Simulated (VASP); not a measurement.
Here is a VASP 6.6.1 calculation.

File INCAR:

```
  PREC = Accurate
  ENCUT = 520
  EDIFF = 1E-6
  ISMEAR = -1
  SIGMA = 0.05
  LREAL = F
  LASPH = T
  NELM = 80
  ALGO = Normal
  ISIF = 2
  LWAVE = F
  LCHARG = F
  GGA = PE
  NBANDS = 9
```

File KPOINTS:

```
Automatic mesh
0
Gamma
  16 16 16
```

POSCAR

```
Mg
1.0
   -2.2786470153      2.2786470153      1.2388758165
    2.2786470153     -2.2786470153      1.2388758165
    2.2786470153      2.2786470153     -1.2388758165
Mg
2
Direct
   -0.3750000000     -0.1250000000     -0.2500000000
    0.3750000000      0.1250000000      0.2500000000
```

Potentials or basis: VASP PAW PBE potentials, release 64 (Mg).

Run with:

```console
$ cat potpaw_PBE.64/Mg/POTCAR > POTCAR
$ mpirun -np 1 vasp_std > vasp.out
```

Problem. What does it give for the pressure?

Solution. 67.9 GPa.

Problem. Estimate the band gap on the k mesh.

Solution. Zero (bands 2 and 3 overlap by 6.62 eV).

Stress tensor (GPa, compression positive):
```
67.59  0.00  0.00
 0.00 67.59  0.00
 0.00  0.00 68.37
```

Caveat: the cell stands under pressure.

The PBE single point behind this (2 atoms in its input) took 99 s (wall time) on one MPI rank of Intel Xeon Platinum 8488C (Sapphire Rapids). The host was shared with other jobs.
